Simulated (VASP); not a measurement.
The system is Tl.

```
Tl
1.0
     3.47889    0.00000    0.00000
    -1.73944    3.01281    0.00000
     0.00000    0.00000    5.56159
Tl
2
Cartesian
  1.7394 1.0043 4.1712
  0.0000 2.0085 1.3904
```

```yaml
Program: VASP 6.6.1
Task: relaxation of cell and atoms
Functional: PBEsol
Potentials_or_basis: VASP PAW PBE potentials, release 64 (Tl_d)
Cutoff: 610 eV
k_mesh: 12 × 12 × 7
Occupations: methfessel-paxton, width 0.05 eV
Spin: no spin polarisation
```

At the start: pressure -0.7 GPa; volume 29.15 Å³/atom.

Problem. How do energy, volume and symmetry change on relaxing?

Solution. Over 15 steps the energy falls by 5.0 meV/atom and the volume is 28.71 Å³/atom (-1.5 %); space group P6_3/mmc (No. 194, to 0.1 Å) before and after.

Step by step:
| step | energy change (eV) | largest force (eV/Å) | pressure (GPa) | volume (Å³) |
| --- | --- | --- | --- | --- |
| 1 | 0.0000 | 0.0000 | -0.72 | 58.29 |
| 2 | -0.0060 | 0.0000 | -0.02 | 57.19 |
| 3 | -0.0067 | 0.0000 | 0.31 | 56.73 |
| 4 | -0.0087 | 0.0000 | 0.21 | 56.95 |
| 5 | -0.0095 | 0.0000 | 0.16 | 57.10 |
| 6 | -0.0098 | 0.0000 | 0.03 | 57.41 |
| 7 | -0.0099 | 0.0000 | 0.10 | 57.28 |
| 8 | -0.0099 | 0.0000 | 0.08 | 57.31 |
| 9 | -0.0099 | 0.0000 | -0.02 | 57.47 |
| 10 | -0.0099 | 0.0000 | 0.00 | 57.43 |
| 11 | -0.0099 | 0.0000 | 0.00 | 57.43 |
| 12 | -0.0099 | 0.0000 | 0.00 | 57.42 |
| 13 | -0.0099 | 0.0000 | 0.02 | 57.41 |
| 14 | -0.0099 | 0.0000 | 0.00 | 57.42 |
| 15 | -0.0099 | 0.0000 | 0.01 | 57.42 |

Final structure:
```
Tl
1.0
     3.51384    0.00000    0.00000
    -1.75692    3.04307    0.00000
     0.00000    0.00000    5.36985
Tl
2
Direct
  0.66667 0.33333 0.75000
  0.33333 0.66667 0.25000
```

Caveat: the PAW data sets were made with another functional, which shifts forces and pressure a little.

Timing: the PBEsol cell relaxation behind this (2 atoms in its input) took 4.9 min on one MPI rank of Intel Xeon 6975P-C (Granite Rapids). Command: `mpirun -np 1 vasp_std > vasp.out`. The host was shared with other jobs, which can slow a run.
